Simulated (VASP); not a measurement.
# CoW3 (Cmmm) in VASP: notebook

The runs below take CoW3 through single point, with PBEsol.

Everything below comes from runs of VASP 6.6.1. Logs are shortened: lines on timing, memory, paths and dates and some standing lists are left out, and cuts for length are marked.

## (1) The cell of the first run

The structure is orthorhombic, space group Cmmm (No. 65). Conventional cell: a = 5.415 Å, b = 5.497 Å, c = 3.858 Å, α = 90.00°, β = 90.00°, γ = 90.00°. Co (site symmetry mmm) has 12 W at 2.71 to 2.75 Å within 3.6 Å. W (site symmetry mmm) has 4 Co at 2.71 to 2.75 Å and 8 W at 2.73 Å within 3.6 Å. Within 3.6 Å of W (site symmetry 2/m) lie 8 W at 2.71 to 2.75 Å and 4 Co at 2.73 Å.

## (2) Single point, PBEsol (strain +0.0150 x Voigt [0, 0, 0, 1, 0, 0])

Input file INCAR:

```
SYSTEM = CoW3
  PREC = Accurate
  ENCUT = 520
  EDIFF = 1E-6
  ISMEAR = 0
  SIGMA = 0.15
  LREAL = .FALSE.
  LASPH = .TRUE.
  NELM = 60
  ALGO = Fast
  ISIF = 2
  LWAVE = .FALSE.
  LCHARG = .FALSE.
  GGA = PS
  NBANDS = 34
```

Input file KPOINTS:

```
regular mesh
0
G
  12 12 12
  0 0 0
```

Input file POSCAR:

```
CoW3
1.0
    3.8582449849      0.0000000000      0.0000000000
    0.0000000000      3.8582449849      0.0289368374
    0.0000000000      0.0289368374      3.8582449849
Co W
1 3
Direct
    0.0000000000      0.0000000000      0.0000000000
    0.0000000000      0.5000000000      0.5000000000
    0.5000000000      0.0000000000      0.5000000000
    0.5000000000      0.5000000000      0.0000000000
```

Potentials or basis: VASP PAW PBE potentials, release 64 (Co, W_sv).

The run is started by

```sh
$ cat potpaw_PBE.64/Co/POTCAR potpaw_PBE.64/W_sv/POTCAR > POTCAR
$ mpirun -np 1 vasp_std > vasp.out
```

OUTCAR:

```text
SYSTEM = CoW3
   PREC = Accurate
   ENCUT = 520
   EDIFF = 1E-6
   ISMEAR = 0
   LREAL = .FALSE.
   LASPH = .TRUE.
   NELM = 60
   ISIF = 2
   GGA = PS

 ion  position               nearest neighbor table
   1  0.000  0.000  0.000-   2 2.71   2 2.71   3 2.73   3 2.73   4 2.73   4 2.73   3 2.73   4 2.73
                             3 2.73   4 2.73   2 2.75   2 2.75
   2  0.000  0.500  0.500-   1 2.71   1 2.71   3 2.73   4 2.73   4 2.73   3 2.73   3 2.73   4 2.73
                             4 2.73   3 2.73   1 2.75   1 2.75
   3  0.500  0.000  0.500-   4 2.71   4 2.71   1 2.73   1 2.73   2 2.73   2 2.73   1 2.73   2 2.73
                             1 2.73   2 2.73   4 2.75   4 2.75
   4  0.500  0.500  0.000-   3 2.71   3 2.71   2 2.73   1 2.73   1 2.73   2 2.73   1 2.73   2 2.73
                             2 2.73   1 2.73   3 2.75   3 2.75

  LATTYP: Found a base centered orthorhombic cell.
 ALAT       =     5.4154595167
 B/A-ratio  =     1.0151133501
 C/A-ratio  =     0.7124501574

  Lattice vectors:

 A1 = (   0.0000000000,  -0.0289368374,  -3.8582449849)
 A2 = (   0.0000000000,   3.8582449849,   0.0289368374)
 A3 = (   3.8582449849,   0.0000000000,   0.0000000000)

Analysis of symmetry for initial positions (statically):
=====================================================================
 Subroutine PRICEL returns:
 Original cell was already a primitive cell.

 Routine SETGRP: Setting up the symmetry group for a
 base centered orthorhombic supercell.

 Subroutine GETGRP returns: Found  8 space group operations
 (whereof  8 operations were pure point group operations)
 out of a pool of  8 trial point group operations.

The static configuration has the point symmetry D_2h.

Analysis of symmetry for dynamics (positions and initial velocities):
=====================================================================
 Subroutine PRICEL returns:
 Original cell was already a primitive cell.

 Routine SETGRP: Setting up the symmetry group for a
 base centered orthorhombic supercell.

 Subroutine GETGRP returns: Found  8 space group operations
 (whereof  8 operations were pure point group operations)
 out of a pool of  8 trial point group operations.

The dynamic configuration has the point symmetry D_2h.

 Subroutine INISYM returns: Found  8 space group operations
 (whereof  8 operations are pure point group operations),
 and found     1 'primitive' translations

----------------------------------------------------------------------------------------

                                     Primitive cell

  volume of cell :      57.4308

[... 95 lines left out ...]
   NSW    =      0    number of steps for IOM
   IBRION =     -1    ionic relax: 0-MD 1-quasi-New 2-CG
   NFREE  =      0    steps in history (QN), initial steepest desc. (CG)
   ISIF   =      2    stress and relaxation
   ISYM   =      2    0-nonsym 1-usesym 2-fastsym
   POTIM  = 0.5000    time-step for ionic-motion
   TEBEG  =    0.0;   TEEND  =   0.0 temperature during run
   PSTRESS=    0.0 pullay stress
   NELECT =      51.0000    total number of electrons
   NUPDOWN=      -1.0000    fix difference up-down
   EMIN   =  10.00;   EMAX   =-10.00  energy-range for DOS
   EFERMI =   0.00;   METHOD = LEGACY
   ISMEAR =     0;   SIGMA  =   0.15  broadening in eV -4-tet -1-fermi 0-gaus
   EFERMI_NEDOS =   21; number of points for ismear=-14 and -15
   IALGO  =     68    algorithm
   IMIX   =      4    mixing-type and parameters
     AMIX     =   0.40;   BMIX     =  1.00
     AMIX_MAG =   1.60;   BMIX_MAG =  1.00
  volume/ion in A,a.u.               =      14.36        96.89
  Fermi-wavevector in a.u.,A,eV,Ry     =   1.573560  2.973597 33.689253  2.476090
  Thomas-Fermi vector in A             =   2.674826
   LORBIT       =      0    0 simple, 1 ext, 2 COOP (PROOUT), +10 PAW based schemes
   GGA     = PS    functional components
   LHFCALC =     F    Hartree Fock is set to
   AEXX    =    0.0000 exact exchange contribution
   IVDW    =     0    specifies the selected vdW correction
   LEPSILON=     F    determine dielectric tensor
   LRPA    =     F    only Hartree local field effects (RPA)
 non-spin polarized calculation
 RMM-DIIS sequential band-by-band and
 Gauss-broadening in eV      SIGMA  =   0.15
  energy-cutoff  :      520.00
  volume of cell :       57.43
 maximum number of plane-waves:      1563
 NGX is ok and might be reduce to    30
   NGX = 15   NGY = 15   NGZ = 15

 number of electron      51.0000020 magnetization

 Free energy of the ion-electron system (eV)
  ---------------------------------------------------
  ext. energy  EPLUGINS =         0.00000000
  ---------------------------------------------------
  free energy    TOTEN  =       -48.15027941 eV

  energy without entropy =      -48.09768043  energy(sigma->0) =      -48.12397992

 E-fermi :  10.8121     XC(G=0): -13.8115

 val. band max:       10.8120731655   @ k =   0.0833   0.5000   0.1667
 cond. band min:      10.8136142278   @ k =   0.2500   0.2500   0.1667
 fundamental gap:      0.0015410623
 Fermi energy:        10.8120854186

 k-point     1 :       0.0000    0.0000    0.0000
  band No.  band energies     occupation
      1     -62.7813      2.00000
      2     -62.5926      2.00000
      3     -62.5918      2.00000
      4     -27.5648      2.00000
      5     -27.5359      2.00000
      6     -27.5086      2.00000
[... 877 lines left out ...]
     33      15.3975      0.00000
     34      16.4956      0.00000

 [... further k-points ...]

------------------------ aborting loop because EDIFF is reached ----------------------------------------

  FORCE on cell =-STRESS in cart. coord.  units (eV):
  Direction    XX          YY          ZZ          XY          YZ          ZX
  --------------------------------------------------------------------------------------
  -------------------------------------------------------------------------------------
  Total        0.2743548      0.2909967      0.2909967      0.0000000     -0.7023832      0.0000000
  in kB        7.6538192      8.1180852      8.1180852      0.0000000    -19.5947489      0.0000000
  external PRESSURE =       7.9633299 kB  Pullay stress =       0.0000000 kB

 VOLUME and BASIS-vectors are now :
 -----------------------------------------------------------------------------
  energy-cutoff  :      520.00
  volume of cell :       57.43
      direct lattice vectors                 reciprocal lattice vectors
     3.858244985  0.000000000  0.000000000     0.259185201  0.000000000  0.000000000
     0.000000000  3.858244985  0.028936837     0.000000000  0.259199780 -0.001943998
     0.000000000  0.028936837  3.858244985     0.000000000 -0.001943998  0.259199780

 POSITION                                       TOTAL-FORCE (eV/Angst)
 -----------------------------------------------------------------------------------
      0.00000      0.00000      0.00000         0.000000     -0.000000      0.000000
      0.00000      1.94359      1.94359         0.000000      0.000000      0.000000
      1.92912      0.01447      1.92912         0.000000     -0.000000      0.000000
      1.92912      1.92912      0.01447         0.000000      0.000000      0.000000
 -----------------------------------------------------------------------------------
    total drift:                                0.000000      0.000000     -0.000000

  FREE ENERGIE OF THE ION-ELECTRON SYSTEM (eV)
  ---------------------------------------------------
  free  energy   TOTEN  =       -48.1502794064 eV

  energy  without entropy=      -48.0976804297  energy(sigma->0) =      -48.12397992
```

OSZICAR:

```text
N       E                     dE             d eps       ncg     rms          rms(c)
DAV:   1     0.596996835842E+03    0.59700E+03   -0.27775E+04 20692   0.179E+03
DAV:   2    -0.168649928541E+02   -0.61386E+03   -0.59607E+03 21136   0.543E+02
DAV:   3    -0.511813755205E+02   -0.34316E+02   -0.31844E+02 23684   0.129E+02
[... 11 lines left out ...]
RMM:  15    -0.481504727382E+02    0.46015E-03   -0.77537E-04 27806   0.148E-01    0.244E-01
RMM:  16    -0.481502823559E+02    0.19038E-03   -0.40576E-04 24927   0.136E-01    0.567E-02
RMM:  17    -0.481502776558E+02    0.47000E-05   -0.10709E-04 29254   0.518E-02    0.133E-02
RMM:  18    -0.481502792739E+02   -0.16180E-05   -0.19115E-05 28530   0.245E-02    0.880E-03
RMM:  19    -0.481502794064E+02   -0.13253E-06   -0.28358E-06 17039   0.114E-02
   1 F= -.48150279E+02 E0= -.48123980E+02  d E =-.525990E-01
```

stdout:

```text
POSCAR found type information on POSCAR CoW
 POSCAR found :  2 types and       4 ions
 scaLAPACK will be used
 -----------------------------------------------------------------------------
|                                                                             |
|                                                                             |
|     You enforced a specific xc type in the INCAR file but a different       |
|     I HOPE YOU KNOW WHAT YOU ARE DOING!                                     |
|                                                                             |
 -----------------------------------------------------------------------------

 LDA part: xc-table for (Slater+PW92), standard interpolation
 POSCAR, INCAR and KPOINTS ok, starting setup
 FFT: planning ... GRIDC
 FFT: planning ... GRID_SOFT
 FFT: planning ... GRID
 WAVECAR not read
 entering main loop
WARNING in EDDRMM: call to ZHEGV failed, returncode =   8  4     34
```

Wall time 5.9 min (1 thread of AMD EPYC 9R45 (Zen 5), shared host); peak memory 0.51 GiB.

Results:

```yaml
Free_energy: -48.1503 eV
Pressure: 0.8 GPa
Band_gap_on_the_k_mesh: zero (an odd number of electrons rules out a gap without spin polarisation)
```

Caveat: the cell differs from its parent crystal (strain +0.0150 x Voigt [0, 0, 0, 1, 0, 0]); the PAW data sets were made with another functional, which shifts forces and pressure a little; spin-orbit coupling is left out, which moves the levels of the heavy elements; the run has no spin polarisation.

## (3) Single point, PBEsol (strain +0.0050 x Voigt [0, 0, 0, 1, 0, 0])

Input file INCAR:

```
SYSTEM = CoW3
ALGO = Fast
EDIFF = 1E-6
ENCUT = 520
GGA = PS
ISIF = 2
ISMEAR = 0
LASPH = .TRUE.
LCHARG = .FALSE.
LREAL = .FALSE.
LWAVE = .FALSE.
NBANDS = 34
NELM = 100
PREC = Accurate
SIGMA = 0.15
```

Input file KPOINTS:

```
k-points
0
G
  12 12 12
  0 0 0
```

POSCAR: that of step 2 with these lines changed.

```diff
@@ -3,4 +3,4 @@
     3.8582449849      0.0000000000      0.0000000000
-    0.0000000000      3.8582449849      0.0289368374
-    0.0000000000      0.0289368374      3.8582449849
+    0.0000000000      3.8582449849      0.0096456125
+    0.0000000000      0.0096456125      3.8582449849
 Co W
```

Potentials or basis: VASP PAW PBE potentials, release 64 (Co, W_sv).

The run is started by

```sh
$ cat potpaw_PBE.64/Co/POTCAR potpaw_PBE.64/W_sv/POTCAR > POTCAR
$ mpirun -np 1 vasp_std > vasp.out
```

Wall time 5.3 min (1 thread of AMD EPYC 9R45 (Zen 5), shared host); peak memory 0.52 GiB.

It converged, with:

- Free energy: -48.1550 eV
- Pressure: 0.7 GPa
- Band gap on the k mesh: zero (an odd number of electrons rules out a gap without spin polarisation)

Stress tensor (GPa, compression positive):
```
 0.67  0.00  0.00
 0.00  0.68 -0.65
 0.00 -0.65  0.68
```

Levels at points of the mesh, in eV from the Fermi level:
| k point | band 23 | band 24 | band 25 | band 26 | band 27 | band 28 |
| --- | --- | --- | --- | --- | --- | --- |
| (0.00, 0.00, 0.00) | 0.42 | 0.42 | 2.99 | 3.01 | 3.03 | 3.18 |
| (0.50, 0.00, 0.00) | -1.06 | 0.06 | 0.24 | 0.28 | 0.66 | 1.01 |
| (0.00, 0.50, 0.00) | -1.06 | 0.06 | 0.26 | 0.26 | 0.66 | 1.01 |
| (0.50, 0.50, 0.00) | -2.04 | -1.85 | -0.98 | 0.59 | 0.59 | 1.02 |
| (0.00, 0.50, 0.50) | -2.03 | -1.85 | -0.98 | 0.58 | 0.61 | 0.96 |
| (0.50, 0.50, 0.50) | -0.86 | -0.82 | 0.51 | 0.53 | 0.56 | 1.28 |

Caveat: the cell differs from its parent crystal (strain +0.0050 x Voigt [0, 0, 0, 1, 0, 0]); the PAW data sets were made with another functional, which shifts forces and pressure a little; spin-orbit coupling is left out, which moves the levels of the heavy elements; the run has no spin polarisation.
